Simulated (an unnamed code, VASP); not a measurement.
## One calculation of Al2O3, two programs

The input INCAR:

```
SYSTEM = Al2O3
PREC = Accurate ; ENCUT = 600
EDIFF = 1E-6 ; ISMEAR = 0
SIGMA = 0.05 ; LREAL = .False.
LASPH = .True. ; NELM = 120
ALGO = Normal ; ISIF = 2
LWAVE = .False. ; LCHARG = .False.
GGA = PS ; NBANDS = 20
GGA_COMPAT = .False.
```

KPOINTS

```
Automatic mesh
0
Gamma
  9 9 9
  0 0 0
```

POSCAR

```
Al2O3
1.0
    1.4696893921      0.8485255662      6.0774595743
   -1.4696893921      0.8485255662      6.0774595743
    0.0000000000     -1.6970511324      6.0774595743
Al O
2 3
Direct
    0.8010329419      0.8010329419      0.8010329419
    0.3067220637      0.3067220637      0.3067220637
    0.9717869623      0.9717869623      0.9717869623
    0.4178883852      0.4178883852      0.4178883852
    0.1935353343      0.1935353343      0.1935353343
```

Input for the unnamed code:

```yaml
crystal:
  lattice:
    - [1.4696893921, 0.8485255662, 6.0774595743]
    - [-1.4696893921, 0.8485255662, 6.0774595743]
    - [0.0, -1.6970511324, 6.0774595743]
  atoms:
    - { symbol: Al, position: [0.8010329419, 0.8010329419, 0.8010329419] }
    - { symbol: Al, position: [0.3067220637, 0.3067220637, 0.3067220637] }
    - { symbol: O, position: [0.9717869623, 0.9717869623, 0.9717869623] }
    - { symbol: O, position: [0.4178883852, 0.4178883852, 0.4178883852] }
    - { symbol: O, position: [0.1935353343, 0.1935353343, 0.1935353343] }
basis:
  ecutwfc: 520.0
kpoints:
  mp_grid: { grid: [9, 9, 9] }
hamiltonian:
  xc: pbesol
  pseudopotentials: { kind: paw, paw: { folder: soft_1 } }
scf:
  occupations: { method: gaussian, width: 0.05 }
output:
  forces: true
  stress: true
  eigenvalues: true
```

Alike in both runs: task single point; functional PBEsol; k mesh 9 × 9 × 9; occupations gaussian, width 0.05 eV; no spin polarisation.

|  | VASP | unnamed code |
| --- | --- | --- |
| version | VASP 6.6.1 | unnamed code |
| potentials or method | VASP PAW PBE potentials, release 64 (Al, O), cutoff 600 eV | scalar-relativistic, plane waves, PAW |
| valence electrons in the cell | 24 | 24 |

```csv
,VASP,unnamed code,unnamed code less VASP
gap on the k mesh at the Fermi level (eV),4.19,4.17,-0.013
least direct gap on the mesh (eV),4.19,4.17,-0.013
pressure (GPa),3.7,3.6,-0.05
"traceless stress, the component that is largest in VASP (GPa)",-19.35,-19.02,+0.333
rms of the force components (eV/Å),0.764,0.764,-0.0001
```

VASP's potentials were made for PBE, not for PBEsol, and the unnamed code warns of the same on its side. Atom by atom the forces differ by 0.002 eV/Å (rms over components).

Time and hardware:

- unnamed code: 4.9 s of wall time on 1 thread of an Intel Xeon 6975P-C (Granite Rapids), started by `dft run input.yaml --threads 1 --pin off --max-ram 2048MiB --backend cpu --events-out ev --progress --plain --runs-dir out`.

Each run was timed once on a host shared with other jobs, which can slow it. A run may also have computed things that aren't shown. The unnamed code was a development build. These times show the scale of the cost.
